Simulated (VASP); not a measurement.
Here is a VASP 6.6.1 calculation.

File INCAR:

```
SYSTEM = Ta4GaSe8
PREC = Accurate
ENCUT = 400
EDIFF = 1E-6
ISMEAR = -1
SIGMA = 0.05
LREAL = .False.
LASPH = .True.
NELM = 120
ALGO = Normal
ISIF = 2
LWAVE = .False.
LCHARG = .False.
GGA = PE
NBANDS = 64
GGA_COMPAT = .False.
```

The input KPOINTS:

```
regular mesh
0
Gamma
  3 2 2
  0 0 0
```

Contents of POSCAR:

```
Ta4GaSe8
1.0
    5.3771750000      0.3097510000      0.8413250000
   -0.0861320000      8.1537690000     -1.6175650000
    0.1255940000     -0.7388350000      7.0667540000
Ga Ta Se
1 4 8
Direct
    0.0848163437      0.0784303946      0.2958106580
    0.5740368329      0.5152082822      0.7375703677
    0.5204176344      0.0361822940      0.9876169237
    0.0071186995      0.7786429600      0.9525182934
    0.2224855089      0.4402857431      0.2760336906
    0.0220038628      0.1558371841      0.9601171025
    0.5124768826      0.0051561425      0.3987469752
    0.2468647272      0.7868890284      0.5405631333
    0.8040199294      0.1412330823      0.6565984360
    0.7463129822      0.8032195690      0.5917830297
    0.7193048333      0.3093040665      0.2993933698
    0.6703688372      0.6287538544      0.2166845155
    0.0570726425      0.4009832955      0.7954353446
```

Potentials or basis: VASP PAW PBE potentials, release 64 (Ga_d, Ta_pv, Se).

Launch:

```console
$ cat potpaw_PBE.64/Ga_d/POTCAR potpaw_PBE.64/Ta_pv/POTCAR potpaw_PBE.64/Se/POTCAR > POTCAR
$ mpirun -np 1 vasp_std > vasp.out
```

Predict the band gap on the k mesh.

zero (an odd number of electrons rules out a gap without spin polarisation).

Estimate the pressure.

-8.0 GPa.

What does it give for the largest force?

4.120 eV/Å.

Stress tensor (GPa, compression positive):
```
-10.39  -0.78  -0.52
 -0.78  -8.11  -1.59
 -0.52  -1.59  -5.60
```

Caveat: the k points lie up to 0.47 Å⁻¹ apart, too coarse for converged energies and pressures of a metal; spin-orbit coupling is left out, which moves the levels of the heavy elements; an odd number of electrons without spin polarisation forces a metal; a magnetic or distorted state may lie lower.

The PBE single point behind this (13 atoms in its input) took 3.1 min on one MPI rank of Intel Xeon 8481C. The host was shared, so the time is rough.
